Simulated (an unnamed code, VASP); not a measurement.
# Two plane-wave programs on ZrN2

```xyz
3
Lattice="3.3884 0.0000 0.0000 -1.6942 2.9345 0.0000 0.0000 0.0000 3.8541" Properties=species:S:1:pos:R:3 pbc="T T T"
Zr    0.0000    0.0000    0.0000
N     1.6942    0.9782    2.8956
N     0.0000    1.9563    0.9585
```

Alike in both runs: task relaxation of cell and atoms; functional PBE; dispersion D3(BJ); k mesh 12 × 12 × 10; occupations gaussian, width 0.1 eV; no spin polarisation.

|  | VASP | unnamed code |
| --- | --- | --- |
| version | VASP 6.6.1 | unnamed code |
| potentials or method | VASP PAW PBE potentials, release 64 (Zr_sv, N), cutoff 600 eV | scalar-relativistic, plane waves, PAW |
| valence electrons in the cell | 22 | 22 |

The unnamed code gave:

- gap on the k mesh at the Fermi level, each at its own relaxed structure (eV): none
- relaxed volume (Å³/atom): 12.88
- relaxed cell length with the largest relative difference (Å): 3.894

Task: Estimate VASP's values.

Result: gap on the k mesh at the Fermi level, each at its own relaxed structure (eV): none; relaxed volume (Å³/atom): 12.77; relaxed cell length with the largest relative difference (Å): 3.854.

A gap of «none» marks a metal or a gap that the smearing closes.

Noted on VASP's run: the relaxation stopped at its first step, so nothing moved.

Cost of the runs:

|  | VASP | unnamed code |
| --- | --- | --- |
| wall time | not given | 9.8 s |
| run on | 1 core | 2 threads |
| processor | Intel Xeon Platinum 8375C (Ice Lake) | Arm Neoverse V2 |
| launch command | `mpirun -np 1 vasp_std > vasp.out` | `dft run input.yaml --threads 2 --pin off --max-ram 5120MiB --backend cpu --events-out ev --progress --plain --runs-dir out` |

Each time is that of a single run on a shared host, so it is rough. The unnamed code's time covers its whole relaxation, of 4 steps. The unnamed code was a development build. These times show the scale of the cost.
